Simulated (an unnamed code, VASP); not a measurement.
## GaN in VASP and in the unnamed code

Contents of POSCAR:

```
GaN
1.0
    0.0000000000      2.2535006075      2.2535006075
    2.2535006075      0.0000000000      2.2535006075
    2.2535006075      2.2535006075      0.0000000000
Ga N
1 1
Direct
    0.0000000000      0.0000000000      0.0000000000
    0.7500000000      0.7500000000      0.8323676415
```

Contents of INCAR.step1:

```
SYSTEM = GaN
ALGO = Normal
EDIFF = 1E-4
ENCUT = 520
GGA = PE
ISMEAR = 0
LASPH = .True.
LCHARG = .False.
LREAL = .False.
LWAVE = .True.
NBANDS = 16
NELM = 60
PREC = Accurate
SIGMA = 0.05
```

Contents of INCAR.step2:

```
SYSTEM = GaN
ALGO = Normal
EDIFF = 1E-7
ENCUT = 520
ISIF = 2
ISMEAR = 0
ISTART = 1
LASPH = .True.
LCHARG = .False.
LMIXTAU = .True.
LREAL = .False.
LWAVE = .False.
METAGGA = R2SCAN
NBANDS = 16
NELM = 60
PREC = Accurate
SIGMA = 0.05
```

The input KPOINTS:

```
k-points
0
Gamma
  10 10 10
  0 0 0
```

Input for the unnamed code:

```yaml
crystal:
  lattice:
    - [0.0, 2.2535006075, 2.2535006075]
    - [2.2535006075, 0.0, 2.2535006075]
    - [2.2535006075, 2.2535006075, 0.0]
  atoms:
    - { symbol: Ga, position: [0.0, 0.0, 0.0] }
    - { symbol: "N", position: [0.75, 0.75, 0.8323676415] }
basis:
  ecutwfc: 500
kpoints:
  mp_grid: { grid: [10, 10, 10] }
hamiltonian:
  xc: r2scan
scf:
  occupations: { method: gaussian, width: 0.05 }
output:
  forces: true
  stress: true
  eigenvalues: true
```

Change from the starting cell: all N atoms moved +0.263 Å, as atom 2 along Cartesian [1 1 0].

Alike in both runs: task single point; functional r2SCAN; k mesh 10 × 10 × 10; occupations gaussian, width 0.05 eV; no spin polarisation.

```csv
,VASP,unnamed code
version,VASP 6.6.1,unnamed code
potentials or method,"VASP PAW PBE potentials, release 64 (Ga_d, N), cutoff 520 eV","scalar-relativistic, plane waves, PAW"
valence electrons in the cell,18,18
```

|  | VASP | unnamed code | unnamed code less VASP |
| --- | --- | --- | --- |
| gap on the k mesh at the Fermi level (eV) | 1.83 | 1.83 | -0.001 |
| least direct gap on the mesh (eV) | 1.83 | 1.83 | -0.001 |
| pressure (GPa) | 7.2 | 6.2 | -1.01 |
| traceless stress, the component that is largest in VASP (GPa) | 12.93 | 12.47 | -0.455 |
| rms of the force components (eV/Å) | 2.436 | 2.407 | -0.0289 |

VASP's potentials were made for PBE, not for r2SCAN. Atom by atom the forces differ by 0.030 eV/Å (rms over components). The functional is the same, so the differences come from potentials, cutoffs and numerics.

Run times:

|  | VASP | unnamed code |
| --- | --- | --- |
| wall time | not given | 11 s |
| run on | 1 core | 1 thread |
| processor | Intel Xeon 6975P-C (Granite Rapids) | Intel Xeon Platinum 8488C (Sapphire Rapids) |
| launch command | `mpirun -np 1 vasp_std > vasp.out` | `dft run input.yaml --threads 1 --pin off --max-ram 2560MiB --backend cpu --events-out ev --progress --plain --runs-dir out` |

Each run was timed once on a host shared with other jobs, which can slow it. A time includes anything else that the run computed. The unnamed code was a development build.
